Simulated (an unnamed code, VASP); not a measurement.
K2NiHgF6 in VASP and in the unnamed code

File INCAR:

```
SYSTEM = K2NiHgF6
  PREC = Accurate
  ENCUT = 600
  EDIFF = 1E-6
  ISMEAR = 0
  SIGMA = 0.1
  LREAL = .False.
  LASPH = .True.
  NELM = 200
  ALGO = Normal
  ISIF = 2
  LWAVE = .False.
  LCHARG = .True.
  ISPIN = 2
  MAGMOM = 0 0 2 0 0 0 0 0 0 0
  LORBIT = 11
  LMAXMIX = 4
  GGA = PE
  LELF = .True.
  LVHAR = .True.
  NBANDS = 56
  GGA_COMPAT = .False.
```

File KPOINTS:

```
Automatic mesh
0
Gamma
  4 4 4
  0 0 0
```

The input POSCAR:

```
K2NiHgF6
1.0
    0.0000000000      4.3251953010      4.3251953010
    4.3251953010      0.0000000000      4.3251953010
    4.3251953010      4.3251953010      0.0000000000
K Ni Hg F
2 1 1 6
Direct
    0.2500000000      0.2500000000      0.2500000000
    0.7500000000      0.7500000000      0.7500000000
    0.0000000000      0.0000000000      0.0000000000
    0.5000000000      0.5000000000      0.5000000000
    0.2328230000      0.2328230000      0.7671770000
    0.2328230000      0.7671770000      0.7671770000
    0.7671770000      0.7671770000      0.2328230000
    0.2328230000      0.7671770000      0.2328230000
    0.7671770000      0.2328230000      0.7671770000
    0.7671770000      0.2328230000      0.2328230000
```

Input for the unnamed code:

```yaml
crystal:
  lattice:
    - [0.0, 4.325195301, 4.325195301]
    - [4.325195301, 0.0, 4.325195301]
    - [4.325195301, 4.325195301, 0.0]
  atoms:
    - { symbol: K, position: [0.25, 0.25, 0.25] }
    - { symbol: K, position: [0.75, 0.75, 0.75] }
    - { symbol: Ni, position: [0.0, 0.0, 0.0], spin: 2.0 }
    - { symbol: Hg, position: [0.5, 0.5, 0.5] }
    - { symbol: F, position: [0.232823, 0.232823, 0.767177] }
    - { symbol: F, position: [0.232823, 0.767177, 0.767177] }
    - { symbol: F, position: [0.767177, 0.767177, 0.232823] }
    - { symbol: F, position: [0.232823, 0.767177, 0.232823] }
    - { symbol: F, position: [0.767177, 0.232823, 0.767177] }
    - { symbol: F, position: [0.767177, 0.232823, 0.232823] }
basis:
  ecutwfc: 420
kpoints:
  mp_grid: { grid: [4, 4, 4] }
hamiltonian:
  xc: pbe
scf:
  occupations: { method: gaussian, width: 0.1 }
  lower_state_search: "off"
output:
  forces: true
  stress: true
  eigenvalues: true
  populations: true
magnetization:
  spin_polarized: true
```

Alike in both runs: task single point; functional PBE; k mesh 4 × 4 × 4; occupations gaussian, width 0.1 eV; collinear spin.

|  | VASP | unnamed code |
| --- | --- | --- |
| version | VASP 6.6.1 | unnamed code |
| potentials or method | VASP PAW PBE potentials, release 64 (K_sv, Ni, Hg, F) | scalar-relativistic, plane waves, PAW |
| plane-wave cutoff (eV) | 600 | 420 |
| valence electrons in the cell | 82 | 98 |

The unnamed code gave:

```
gap on the k mesh at the Fermi level (eV)                     : 0.72
least direct gap on the mesh (eV)                             : 0.72
pressure (GPa)                                                : -0.1
rms of the force components (eV/Å)                            : 0.022
net moment per atom (μB)                                      : 0.20
size of the moment on the site where the two differ most (μB) : 1.60
```

Question: Estimate VASP's values.

Answer: gap on the k mesh at the Fermi level (eV): 0.74; least direct gap on the mesh (eV): 0.74; pressure (GPa): -0.1; rms of the force components (eV/Å): 0.006; net moment per atom (μB): 0.20; size of the moment on the site where the two differ most (μB): 1.64.

Site moments also hang on the region over which each program counts them. Atom by atom the forces differ by 0.016 eV/Å (rms over components). VASP's potentials hold 82 valence electrons a cell and the unnamed code's 98, so a difference there can come from the potentials and not from the codes.

Spin-orbit coupling is off throughout.

Cost of the runs:

|  | VASP | unnamed code |
| --- | --- | --- |
| wall time | not given | 19 s |
| run on | 1 core | 1 thread |
| processor | Intel Xeon 8259CL | Arm Neoverse V1 |
| launch command | `mpirun -np 1 vasp_std > vasp.out` | `dft run input.yaml --threads 1 --pin off --max-ram 2560MiB --backend cpu --events-out ev --progress --plain --runs-dir out` |

Each run was timed once on a host shared with other jobs, which can slow it. A time includes anything else that the run computed. The unnamed code was a development build. These times show the scale of the cost.
